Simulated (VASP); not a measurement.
Here is a VASP 6.6.1 calculation.

The input INCAR:

```
PREC     = Accurate       # precision mode
ENCUT    = 500            # plane-wave cutoff, eV
EDIFF    = 1E-6           # SCF threshold, eV
ISMEAR   = -1             # smearing method
SIGMA    = 0.1            # smearing width, eV
LREAL    = F              # projectors in reciprocal space
LASPH    = T              # aspherical terms in the spheres
NELM     = 120            # most SCF steps
ALGO     = Normal         # electronic algorithm
ISIF     = 2              # what is computed and relaxed
LWAVE    = F              # write WAVECAR
LCHARG   = F              # write CHGCAR
GGA      = RE             # functional
NBANDS   = 12             # bands
GGA_COMPAT= F
```

The input KPOINTS:

```
regular mesh
0
Gamma
  14 14 12
```

File POSCAR:

```
B
1.0
    2.9498621289      0.0000000000      0.0000000000
   -1.4749310645      2.5546555413      0.0000000000
    0.0000000000      0.0000000000      2.9131218758
B
3
Direct
    0.0000000000      1.0000000000      0.0000000000
    0.3333333333      0.6666666667      0.5000000000
    0.6666666667      0.3333333333      0.5000000000
```

Potentials or basis: VASP PAW PBE potentials, release 64 (B).

Launch:

```bash
$ cat potpaw_PBE.64/B/POTCAR > POTCAR
$ mpirun -np 1 vasp_std > vasp.out
```

Problem. Predict the pressure.

Solution. -14.8 GPa.

Problem. Predict the band gap on the k mesh.

Solution. Zero (an odd number of electrons rules out a gap without spin polarisation).

Stress tensor (GPa, compression positive):
```
-17.33   0.00   0.00
  0.00 -17.33   0.00
  0.00   0.00  -9.81
```

Caveat: the stress differs along the axes, from -17 to -10 GPa; the PAW data sets were made with another functional, which shifts forces and pressure a little; an odd number of electrons without spin polarisation forces a metal; a magnetic or distorted state may lie lower.

Timing: the revPBE single point behind this (3 atoms in its input) needed 30 s (wall time) on one MPI rank of Intel Xeon 8481C. The host was shared, so the time is rough.
